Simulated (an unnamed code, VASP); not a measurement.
# Au: VASP beside the unnamed code

INCAR

```
ALGO = Normal ; EDIFF = 1E-6
ENCUT = 400 ; GGA = PS
GGA_COMPAT = False ; ISIF = 2
ISMEAR = 1 ; LASPH = True
LCHARG = False ; LREAL = False
LWAVE = False ; NBANDS = 96
NELM = 120 ; PREC = Accurate
SIGMA = 0.1
```

The input KPOINTS:

```
k-points
0
Gamma
  3 3 3
```

File POSCAR:

```
Au
1.0
   -4.1583739400      4.1583739400      4.1583739400
    4.1583739400     -4.1583739400      4.1583739400
    4.1583739400      4.1583739400     -4.1583739400
Au
15
Direct
    0.0045224000      0.0076387000      0.0037653600
    0.0049416900      0.2541475400      0.7580479400
    0.0046324500      0.4999857100      0.4959880400
    0.0046773000      0.7460586600      0.2496998900
    0.2507224100      0.0000118700      0.7496864000
    0.2508018700      0.2539697200      0.4961386500
    0.2509492700      0.7464306500      0.0037543000
    0.4970271300     -0.0075812300      0.4960151700
    0.4968005000      0.2539479600      0.2497351200
    0.4972127400      0.5002115600      0.0038220200
    0.4969822500      0.7461811300      0.7423031600
    0.7508654900      0.0001157200      0.2501826000
    0.7583264300      0.2536587800      0.0036698100
    0.7508171200      0.4999153900      0.7498456200
    0.7432743400      0.7462843200      0.4962295900
```

Input for the unnamed code:

```yaml
crystal:
  lattice:
    - [-4.15837394, 4.15837394, 4.15837394]
    - [4.15837394, -4.15837394, 4.15837394]
    - [4.15837394, 4.15837394, -4.15837394]
  atoms:
    - { symbol: Au, position: [0.0045224, 0.0076387, 0.00376536] }
    - { symbol: Au, position: [0.00494169, 0.25414754, 0.75804794] }
    - { symbol: Au, position: [0.00463245, 0.49998571, 0.49598804] }
    - { symbol: Au, position: [0.0046773, 0.74605866, 0.24969989] }
    - { symbol: Au, position: [0.25072241, 1.187e-05, 0.7496864] }
    - { symbol: Au, position: [0.25080187, 0.25396972, 0.49613865] }
    - { symbol: Au, position: [0.25094927, 0.74643065, 0.0037543] }
    - { symbol: Au, position: [0.49702713, -0.00758123, 0.49601517] }
    - { symbol: Au, position: [0.4968005, 0.25394796, 0.24973512] }
    - { symbol: Au, position: [0.49721274, 0.50021156, 0.00382202] }
    - { symbol: Au, position: [0.49698225, 0.74618113, 0.74230316] }
    - { symbol: Au, position: [0.75086549, 0.00011572, 0.2501826] }
    - { symbol: Au, position: [0.75832643, 0.25365878, 0.00366981] }
    - { symbol: Au, position: [0.75081712, 0.49991539, 0.74984562] }
    - { symbol: Au, position: [0.74327434, 0.74628432, 0.49622959] }
basis:
  ecutwfc: 420
  xc_grid: 2
hamiltonian:
  xc: pbesol
  pseudopotentials: { kind: paw, paw: { folder: soft_1 } }
kpoints:
  mp_grid: { grid: [3, 3, 3] }
scf:
  occupations: { method: methfessel_paxton, width: 0.1 }
  max_iter: 160
output:
  forces: true
  eigenvalues: true
checkpoint:
  write: "../q0.start.pbesol.run"
  compress: false
  write_wavefunctions: false
  write_every: 100000
```

Alike in both runs: task single point; functional PBEsol; k mesh 3 × 3 × 3; occupations methfessel-paxton of order 1, width 0.1 eV; no spin polarisation.

|  | VASP | unnamed code |
| --- | --- | --- |
| version | VASP 6.6.1 | unnamed code |
| potentials or method | VASP PAW PBE potentials, release 64 (Au) | plane-wave PAW DFT |
| plane-wave cutoff (eV) | 400 | 420 |
| valence electrons in the cell | 165 | 285 |

```tsv
	VASP	unnamed code	unnamed code less VASP
rms of the force components (eV/Å)	0.039	0.039	-0.0006
```

VASP's potentials were made for PBE, not for PBEsol, and the unnamed code warns of the same on its side. Atom by atom the forces differ by 0.001 eV/Å (rms over components). VASP's potentials hold 165 valence electrons a cell and the unnamed code's 285, so a difference there can come from the potentials and not from the codes.

Neither program's run includes spin-orbit coupling.

Time and hardware:

|  | VASP | unnamed code |
| --- | --- | --- |
| wall time | not given | 12 s |
| run on | 1 core | 8 threads |
| processor | virtual AMD Turin | Intel Xeon Platinum 8259CL (Skylake/Cascade Lake) |
| launch command | `mpirun -np 1 vasp_std > vasp.out` | `dft run input.yaml --threads 8 --pin off --max-ram 18841MiB --backend cpu --events-out ev --progress --plain --runs-dir out` |

Each run was timed once on a shared host, so it is rough. A time includes anything else that the run computed. The unnamed code was a development build. These times show the scale of the cost.
